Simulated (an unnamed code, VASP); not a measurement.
# SiGe in VASP and in the unnamed code

```
CELL_PARAMETERS angstrom
3.59250 0.00000 0.00000
-1.79625 3.11120 0.00000
0.00000 0.00000 7.12214
ATOMIC_POSITIONS crystal
Si 0.66667 0.33333 0.87450
Si 0.33333 0.66667 0.37450
Ge 0.66667 0.33333 0.50050
Ge 0.33333 0.66667 0.00050
```

Alike in both runs: task single point; functional LDA; k mesh 12 × 12 × 6; occupations gaussian, width 0.03 eV; no spin polarisation.

```csv
,VASP,unnamed code
version,VASP 6.6.1,unnamed code
potentials or method,"VASP PAW LDA potentials, release 64 (Si, Ge_d), cutoff 520 eV","scalar-relativistic, plane waves, PAW"
valence electrons in the cell,36,36
```

|  | VASP | unnamed code | unnamed code less VASP |
| --- | --- | --- | --- |
| gap on the k mesh at the Fermi level (eV) | none | none | - |
| pressure (GPa) | 8.1 | 8.1 | -0.07 |
| traceless stress, the component that is largest in VASP (GPa) | -20.66 | -20.58 | +0.079 |
| rms of the force components (eV/Å) | 0.766 | 0.760 | -0.0061 |

LDA's correlation is that of Perdew and Zunger in VASP and of Perdew and Wang (1992) in the unnamed code. Atom by atom the forces differ by 0.006 eV/Å (rms over components). A gap of «none» marks a metal or a gap that the smearing closes.

Run times:

- unnamed code: 21 s of wall time on 1 thread of an Arm Neoverse N1, started by `dft run input.yaml --threads 1 --pin off --max-ram 2048MiB --backend cpu --events-out ev --progress --plain --runs-dir out`.

Each time is that of a single run on a shared host, so it is rough. A time includes anything else that the run computed. The unnamed code was a development build. These times show the scale of the cost.
